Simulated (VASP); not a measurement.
Here is a VASP 6.6.1 calculation.

The input INCAR:

```
PREC = Accurate
ENCUT = 520
EDIFF = 1E-7
ISMEAR = -1
SIGMA = 0.1
LREAL = F
LASPH = T
NELM = 80
ALGO = Normal
ISIF = 2
LWAVE = F
LCHARG = F
GGA = RE
NBANDS = 10
```

Contents of KPOINTS:

```
Automatic mesh
0
Gamma
  15 15 15
```

The input POSCAR:

```
Fe
1.0
    2.1874873801      0.0000000000      0.0000000000
    0.0000000000      2.1874873801      0.0000000000
    0.0000000000      0.0000000000      2.1874873801
Fe
1
Direct
    0.0000000000      0.0000000000      0.0000000000
```

Potentials or basis: VASP PAW PBE potentials, release 64 (Fe).

Command:

```console
$ cat potpaw_PBE.64/Fe/POTCAR > POTCAR
$ mpirun -np 1 vasp_std > vasp.out
```

(1) Estimate the pressure.

(2) Estimate the band gap on the k mesh.

Answers

(1) 31.6 GPa.

(2) zero (band 4 reaches 9.45 eV, above the bottom of band 5 at 6.31 eV).

Caveat: the PAW data sets were made with another functional, which shifts forces and pressure a little; the run has no spin polarisation.

Time and hardware: the revPBE single point behind this took 4.1 s of wall time on one MPI rank of Intel Xeon Platinum 8488C (Sapphire Rapids). The host was shared with other jobs.
